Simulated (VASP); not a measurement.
Write the native input for VASP 6.6.1 that does the following.

```
Task                   : single point
Functional             : r2SCAN
Potentials or basis    : VASP PAW PBE potentials, release 64 (Re)
Cutoff                 : 660 eV
k mesh                 : 3 × 3 × 1, shifted
Occupations            : gaussian, width 0.1 eV
Spin                   : no spin polarisation
Dipole correction      : no
Further INCAR settings : ALGO = Normal; EDIFF = 1e-06; NBANDS = 14; ISYM = 0
```

The system is Re.

```
Re
1.0
     2.76534    0.00000    0.00000
    -1.38267    2.39485    0.00000
     0.00000    0.00000    4.47358
Re
2
Direct
  0.33333 0.66667 0.25000
  0.66667 0.33333 0.75000
```

One way to write it, as run:

POSCAR

```
Re
1.0
    2.7653363785      0.0000000000      0.0000000000
   -1.3826681893      2.3948515538      0.0000000000
    0.0000000000      0.0000000000      4.4735766300
Re
2
Direct
    0.3333333333      0.6666666667      0.2500000000
    0.6666666667      0.3333333333      0.7500000000
```

INCAR.step1

```
SYSTEM = Re
ALGO     = Normal         ! electronic algorithm
EDIFF    = 1E-5           ! SCF threshold, eV
ENCUT    = 660            ! plane-wave cutoff, eV
GGA      = PE             ! functional
GGA_COMPAT= .FALSE.      
ISMEAR   = 0              ! smearing method
ISYM     = 0            
LASPH    = .TRUE.         ! aspherical terms in the spheres
LCHARG   = .FALSE.        ! write CHGCAR
LREAL    = .FALSE.        ! projectors in reciprocal space
LWAVE    = .TRUE.         ! write WAVECAR
NBANDS   = 14             ! bands
NELM     = 120            ! most SCF steps
PREC     = Accurate       ! precision mode
SIGMA    = 0.1            ! smearing width, eV
```

INCAR.step2

```
SYSTEM = Re
ALGO     = Normal         ! electronic algorithm
EDIFF    = 1E-6           ! SCF threshold, eV
ENCUT    = 660            ! plane-wave cutoff, eV
GGA_COMPAT= .FALSE.      
ISIF     = 2              ! what is computed and relaxed
ISMEAR   = 0              ! smearing method
ISTART   = 1            
ISYM     = 0            
LASPH    = .TRUE.         ! aspherical terms in the spheres
LCHARG   = .FALSE.        ! write CHGCAR
LMIXTAU  = .TRUE.       
LREAL    = .FALSE.        ! projectors in reciprocal space
LWAVE    = .FALSE.        ! write WAVECAR
METAGGA  = R2SCAN         ! meta-GGA
NBANDS   = 14             ! bands
NELM     = 120            ! most SCF steps
PREC     = Accurate       ! precision mode
SIGMA    = 0.1            ! smearing width, eV
```

KPOINTS

```
Automatic mesh
0
Gamma
  3 3 1
  0.6 0.21 0.99
```

Potentials or basis: VASP PAW PBE potentials, release 64 (Re).

Command:

```console
$ cat potpaw_PBE.64/Re/POTCAR > POTCAR
$ cp INCAR.step1 INCAR
$ mpirun -np 1 vasp_std > vasp.out
$ cp INCAR.step2 INCAR
$ mpirun -np 1 vasp_std > vasp.out
```

It gave:

| Item | Value |
| --- | --- |
| Pressure | -0.8 GPa |
| Band gap on the k mesh | zero (filled and empty bands overlap) |

Caveat: the k points lie up to 1.40 Å⁻¹ apart, too coarse for converged energies, forces and pressures; the PAW data sets were made with another functional, which shifts forces and pressure a little; spin-orbit coupling is left out, which moves the levels of the heavy elements.

Run time: 3.2 min on 1 thread of Intel(R) Xeon(R) Platinum 8259CL CPU @ 2.50GHz (Skylake/Cascade Lake), on a shared host, peak memory 0.21 GiB.
